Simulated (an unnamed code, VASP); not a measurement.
# Two plane-wave programs on Na2TeC2

File INCAR:

```
SYSTEM = Na2TeC2
PREC     = Accurate       ! precision mode
ENCUT    = 600            ! plane-wave cutoff, eV
EDIFF    = 1E-6           ! SCF threshold, eV
ISMEAR   = 0              ! smearing method
SIGMA    = 0.1            ! smearing width, eV
LREAL    = .FALSE.        ! projectors in reciprocal space
LASPH    = .TRUE.         ! aspherical terms in the spheres
NELM     = 60             ! most SCF steps
ALGO     = Normal         ! electronic algorithm
ISIF     = 3              ! what is computed and relaxed
LWAVE    = .FALSE.        ! write WAVECAR
LCHARG   = .FALSE.        ! write CHGCAR
GGA      = PE             ! functional
IBRION   = 2              ! ionic algorithm
NSW      = 90             ! ionic steps
EDIFFG   = -0.04          ! ionic threshold
```

The input KPOINTS:

```
Automatic mesh
0
G
  6 6 4
  0 0 0
```

File POSCAR:

```
Na2TeC2
1.0
    4.2867784702      0.0000000000      0.0000000000
   -2.1433892351      3.7124590556      0.0000000000
    0.0000000000      0.0000000000      6.8730672216
Na Te C
2 1 2
Direct
    0.3333333333      0.6666666667      0.3694400000
    0.6666666667      0.3333333333      0.6305600000
    0.0000000000      0.0000000000      0.0000000000
    0.3333333333      0.6666666667      0.7679300000
    0.6666666667      0.3333333333      0.2320700000
```

Input for the unnamed code:

```yaml
crystal:
  lattice:
    - [4.2867784702, 0.0, 0.0]
    - [-2.1433892351, 3.7124590556, 0.0]
    - [0.0, 0.0, 6.8730672216]
  atoms:
    - { symbol: Na, position: [0.3333333333, 0.6666666667, 0.36944] }
    - { symbol: Na, position: [0.6666666667, 0.3333333333, 0.63056] }
    - { symbol: Te, position: [0.0, 0.0, 0.0] }
    - { symbol: C, position: [0.3333333333, 0.6666666667, 0.76793] }
    - { symbol: C, position: [0.6666666667, 0.3333333333, 0.23207] }
basis:
  ecutwfc: 420
kpoints:
  mp_grid: { grid: [6, 6, 4] }
hamiltonian:
  xc: pbe
scf:
  occupations: { method: gaussian, width: 0.1 }
  lower_state_search: "off"
output:
  forces: true
  stress: true
  eigenvalues: true
relax:
  adjacent_minimum: "off"
  f_tol: 0.04
  max_steps: 70
  cell: { stress_tol: 0.4 }
```

Alike in both runs: task relaxation of cell and atoms; functional PBE; k mesh 6 × 6 × 4; occupations gaussian, width 0.1 eV; no spin polarisation.

|  | VASP | unnamed code |
| --- | --- | --- |
| version | VASP 6.6.1 | unnamed code |
| potentials or method | VASP PAW PBE potentials, release 64 (Na_pv, Te, C) | scalar-relativistic, plane waves, PAW |
| plane-wave cutoff (eV) | 600 | 420 |
| valence electrons in the cell | 28 | 42 |

VASP gave:

* gap on the k mesh at the Fermi level, each at its own relaxed structure (eV): none
* relaxed volume (Å³/atom): 18.09
* relaxed length of the cell vector where the two differ most in proportion (Å): 9.208

Task: Estimate the unnamed code's values.

Result: gap on the k mesh at the Fermi level, each at its own relaxed structure (eV): none; relaxed volume (Å³/atom): 18.22; relaxed length of the cell vector where the two differ most in proportion (Å): 9.264.

A gap of «none» marks a metal or a gap that the smearing closes. VASP's potentials hold 28 valence electrons a cell and the unnamed code's 42, so a difference there can come from the potentials and not from the codes.

Neither program's run includes spin-orbit coupling. Noted on VASP's run: the volume moved by over 15 %.

How long it took:

|  | unnamed code | VASP |
| --- | --- | --- |
| wall time | 55 s | not given |
| run on | 1 thread | 1 core |
| processor | Arm Neoverse V2 | Intel Xeon Platinum 8259CL (Skylake/Cascade Lake) |
| launch command | `dft run input.yaml --threads 1 --pin off --max-ram 2560MiB --backend cpu --events-out ev --progress --plain --runs-dir out` | `mpirun -np 1 vasp_std > vasp.out` |

Each time is that of a single run on a host shared with other jobs, which can slow it. The unnamed code's time covers its whole relaxation, of 18 steps. The unnamed code was a development build.
